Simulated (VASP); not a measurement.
# BaTe (I4/mmm) in VASP: single point with PBEsol

Aim: the single point of BaTe with PBEsol.

Everything below comes from runs of VASP 6.6.1. Logs are shortened: lines on timing, memory, paths and dates and some standing lists are left out, and cuts for length are marked.

## (1) The cell of the first run

Symmetry: I4/mmm, No. 139, tetragonal system. The conventional cell has a = 4.860 Å, b = 4.860 Å, c = 6.958 Å, α = 90.00°, β = 90.00°, γ = 90.00°. Ba (site symmetry 4/mmm) has 6 Te at 3.44 to 3.48 Å within 4.5 Å. Within 4.5 Å of Te (site symmetry 4/mmm) lie 6 Ba at 3.44 to 3.48 Å.

## (2) Single point, PBEsol, non-collinear spin, zero start, spin-orbit coupling (film at in-plane strain -0.01)

File INCAR:

```
  PREC = Accurate
  ENCUT = 520
  EDIFF = 1E-7
  ISMEAR = 0
  SIGMA = 0.01
  LREAL = False
  LASPH = True
  NELM = 150
  ALGO = Normal
  ISIF = 2
  LWAVE = False
  LCHARG = False
  MAGMOM = 0 0 0 0 0 0
  LORBIT = 11
  LSORBIT = True
  GGA_COMPAT = False
  LORBMOM = True
  GGA = PS
  NBANDS = 28
```

File KPOINTS:

```
regular mesh
0
Gamma
  6 6 6
```

File POSCAR:

```
BaTe
1.0
    3.4366577597      3.4366577597      0.0000000000
   -3.4366577597      3.4366577597      0.0000000000
    0.0000000000      3.4366577597      3.4787734034
Ba Te
1 1
Direct
    0.0000000000      0.0000000000      0.0000000000
    0.5000000000      0.5000000000      0.0000000000
```

Potentials or basis: VASP PAW PBE potentials, release 64 (Ba_sv, Te).

Started as:

```console
> cat potpaw_PBE.64/Ba_sv/POTCAR potpaw_PBE.64/Te/POTCAR > POTCAR
> mpirun -np 1 vasp_ncl > vasp.out
```

OUTCAR:

```text
PREC = Accurate
   ENCUT = 520
   EDIFF = 1E-7
   ISMEAR = 0
   LREAL = False
   LASPH = True
   NELM = 150
   ISIF = 2
   LORBIT = 11
   LSORBIT = True
   GGA = PS

 ion  position               nearest neighbor table
   1  0.000  0.000  0.000-   2 3.44   2 3.44   2 3.44   2 3.44   2 3.48   2 3.48
   2  0.500  0.500  0.000-   1 3.44   1 3.44   1 3.44   1 3.44   1 3.48   1 3.48

  LATTYP: Found a body centered tetragonal cell.
 ALAT       =     4.8601680130
 C/A-ratio  =     1.4315445038

  Lattice vectors:

 A1 = (   3.4366577597,   0.0000000000,  -3.4787734034)
 A2 = (  -3.4366577597,   0.0000000000,  -3.4787734034)
 A3 = (   0.0000000000,   3.4366577597,   3.4787734034)

Analysis of symmetry for initial positions (statically):
=====================================================================
 Subroutine PRICEL returns:
 Original cell was already a primitive cell.

 Routine SETGRP: Setting up the symmetry group for a
 body centered tetragonal supercell.

 Subroutine GETGRP returns: Found 16 space group operations
 (whereof 16 operations were pure point group operations)
 out of a pool of 16 trial point group operations.

The static configuration has the point symmetry D_4h.

Analysis of symmetry for dynamics (positions and initial velocities):
=====================================================================
 Subroutine PRICEL returns:
 Original cell was already a primitive cell.

 Routine SETGRP: Setting up the symmetry group for a
 body centered tetragonal supercell.

 Subroutine GETGRP returns: Found 16 space group operations
 (whereof 16 operations were pure point group operations)
 out of a pool of 16 trial point group operations.

The dynamic configuration has the point symmetry D_4h.

Analysis of structural, dynamic, and magnetic symmetry:
=====================================================================
 Subroutine PRICEL returns:
 Original cell was already a primitive cell.

 Routine SETGRP: Setting up the symmetry group for a
 body centered tetragonal supercell.

 Subroutine GETGRP returns: Found 16 space group operations
 (whereof 16 operations were pure point group operations)
 out of a pool of 16 trial point group operations.

The overall configuration has the point symmetry D_4h.

 Subroutine INISYM returns: Found 16 space group operations
 (whereof 16 operations are pure point group operations),
 and found     1 'primitive' translations

----------------------------------------------------------------------------------------

[... 920 lines left out ...]
    total drift:                               -0.000000      0.000000      0.000000

  FREE ENERGIE OF THE ION-ELECTRON SYSTEM (eV)
  ---------------------------------------------------
  free  energy   TOTEN  =        -9.4744682529 eV

  energy  without entropy=       -9.4744682529  energy(sigma->0) =       -9.47446825

 orbital moment (x)

 # of ion     p       d       tot
 ----------------------------------------
  1        -0.000   0.000   0.000
  2         0.000  -0.000   0.000
 ----------------------------------------
            0.000   0.000   0.000

 orbital moment (y)

 # of ion     p       d       tot
 ----------------------------------------
  1        -0.000   0.000   0.000
  2        -0.000   0.000  -0.000
 ----------------------------------------
           -0.000   0.000  -0.000

 orbital moment (z)

 # of ion     p       d       tot
 ----------------------------------------
  1         0.000  -0.000  -0.000
  2         0.000   0.000   0.000
 ----------------------------------------
            0.000  -0.000  -0.000

 Spin-Orbit-Coupling matrix elements

 Ion:    1  E_soc:     -0.3981674
 l=   1
     0.0000000    -0.0658008    -0.0658332
    -0.0658008     0.0000000    -0.0658008
    -0.0658332    -0.0658008     0.0000000
 l=   2
     0.0000000     0.0000245     0.0000000     0.0000245    -0.0005894
     0.0000245     0.0000000    -0.0004179     0.0000200    -0.0001463
     0.0000000    -0.0004179     0.0000000    -0.0004179     0.0000000
     0.0000245     0.0000200    -0.0004179     0.0000000    -0.0001463
    -0.0005894    -0.0001463     0.0000000    -0.0001463     0.0000000
 l=   3
     0.0000000     0.0000000     0.0000000     0.0000000     0.0000000     0.0000000     0.0000000
     0.0000000     0.0000000     0.0000000     0.0000000     0.0000000     0.0000000     0.0000000
     0.0000000     0.0000000     0.0000000     0.0000000     0.0000000     0.0000000     0.0000000
     0.0000000     0.0000000     0.0000000     0.0000000     0.0000000     0.0000000     0.0000000
     0.0000000     0.0000000     0.0000000     0.0000000     0.0000000     0.0000000     0.0000000
     0.0000000     0.0000000     0.0000000     0.0000000     0.0000000     0.0000000     0.0000000
     0.0000000     0.0000000     0.0000000     0.0000000     0.0000000     0.0000000     0.0000000

 Ion:    2  E_soc:     -0.1900828
 l=   1
     0.0000000    -0.0316666    -0.0317020
    -0.0316666     0.0000000    -0.0316666
    -0.0317020    -0.0316666     0.0000000
 l=   2
     0.0000000    -0.0000041     0.0000000    -0.0000041     0.0000023
    -0.0000041     0.0000000     0.0000015    -0.0000040     0.0000003
     0.0000000     0.0000015     0.0000000     0.0000015     0.0000000
    -0.0000041    -0.0000040     0.0000015     0.0000000     0.0000003
     0.0000023     0.0000003     0.0000000     0.0000003     0.0000000
 l=   3
     0.0000000     0.0000000     0.0000000     0.0000000     0.0000000     0.0000000     0.0000000
     0.0000000     0.0000000     0.0000000     0.0000000     0.0000000     0.0000000     0.0000000
     0.0000000     0.0000000     0.0000000     0.0000000     0.0000000     0.0000000     0.0000000
     0.0000000     0.0000000     0.0000000     0.0000000     0.0000000     0.0000000     0.0000000
     0.0000000     0.0000000     0.0000000     0.0000000     0.0000000     0.0000000     0.0000000
     0.0000000     0.0000000     0.0000000     0.0000000     0.0000000     0.0000000     0.0000000
     0.0000000     0.0000000     0.0000000     0.0000000     0.0000000     0.0000000     0.0000000

 total charge

# of ion       s       p       d       tot
------------------------------------------
    1        2.008   5.595   0.295   7.897
    2        1.345   2.129   0.004   3.478
--------------------------------------------------
tot          3.353   7.724   0.299  11.375

 magnetization (x)

# of ion       s       p       d       tot
------------------------------------------
    1        0.000  -0.000   0.000  -0.000
    2       -0.000   0.000  -0.000  -0.000
--------------------------------------------------
tot         -0.000  -0.000  -0.000  -0.000

 magnetization (y)

# of ion       s       p       d       tot
------------------------------------------
    1        0.000  -0.000   0.000   0.000
    2        0.000  -0.000  -0.000  -0.000
--------------------------------------------------
tot          0.000  -0.000  -0.000  -0.000

 magnetization (z)

# of ion       s       p       d       tot
------------------------------------------
    1        0.000   0.000   0.000   0.000
    2        0.000   0.000   0.000   0.000
--------------------------------------------------
tot          0.000   0.000   0.000   0.000
```

stdout:

```text
POSCAR found type information on POSCAR BaTe
 POSCAR found :  2 types and       2 ions
 scaLAPACK will be used
 -----------------------------------------------------------------------------
|                                                                             |
|                                                                             |
|     You enforced a specific xc type in the INCAR file but a different       |
|     I HOPE YOU KNOW WHAT YOU ARE DOING!                                     |
|                                                                             |
 -----------------------------------------------------------------------------

 LDA part: xc-table for (Slater+PW92), standard interpolation
 POSCAR, INCAR and KPOINTS ok, starting setup
 FFT: planning ... GRIDC
 FFT: planning ... GRID_SOFT
 FFT: planning ... GRID
 WAVECAR not read
 entering main loop
```

Wall time 4.9 min (1 thread of Oxide Virtual Turin-like, shared host); peak memory 0.41 GiB.

What came out:

```yaml
Free_energy: -9.4745 eV
Pressure: 1.0 GPa
Net_moment: 0.00 μB per cell
Valence_electrons_inside_the_program's_atomic_spheres: Ba 7.90; Te 3.48
```

Moments on the atoms (μB; x, y, z):
```
Ba  0.00 0.00 0.00
Te  0.00 0.00 0.00
```

Caveat: the cell differs from its parent crystal (film at in-plane strain -0.01); the PAW data sets were made with another functional, which shifts forces and pressure a little.
